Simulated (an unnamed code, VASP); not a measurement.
**In3Sb2 in VASP and in the unnamed code**

```
In Sb
1.0
     4.53347    0.00000    0.00000
    -2.26673    3.92610    0.00000
     0.00000    0.00000    7.05334
In Sb
3 2
Direct
  0.00000 0.00000 0.00000
  0.33333 0.66667 0.64500
  0.66667 0.33333 0.35500
  0.33333 0.66667 0.24500
  0.66667 0.33333 0.75500
```

Alike in both runs: task relaxation of cell and atoms; functional PBE; k mesh 6 × 6 × 4; occupations gaussian, width 0.1 eV; no spin polarisation.

|  | VASP | unnamed code |
| --- | --- | --- |
| version | VASP 6.6.1 | unnamed code |
| potentials or method | VASP PAW PBE potentials, release 64 (In_d, Sb), cutoff 600 eV | scalar-relativistic, plane waves, PAW |
| valence electrons in the cell | 49 | 69 |

|  | VASP | unnamed code | unnamed code less VASP |
| --- | --- | --- | --- |
| gap on the k mesh at the Fermi level, each at its own relaxed structure (eV) | none | none | - |
| relaxed volume (Å³/atom) | 31.76 | 32.05 | +0.292 |
| relaxed length of the cell vector where the two differ most in proportion (Å) | 4.974 | 5.005 | +0.0315 |

A gap of «none» marks a metal or a gap that the smearing closes. VASP's potentials hold 49 valence electrons a cell and the unnamed code's 69, so a difference there can come from the potentials and not from the codes.

Neither program's run includes spin-orbit coupling. Noted on VASP's run: the volume moved by over 15 %.

Cost of the runs:

- unnamed code: 54 s of wall time on 1 thread of an Intel Xeon Platinum 8488C (Sapphire Rapids), started by `dft run input.yaml --threads 1 --pin off --max-ram 2560MiB --backend cpu --events-out ev --progress --plain --runs-dir out`.

Each time is that of a single run on a host shared with other jobs, which can slow it. The unnamed code's time covers its whole relaxation, of 5 steps. The unnamed code was a development build. These times show the scale of the cost.
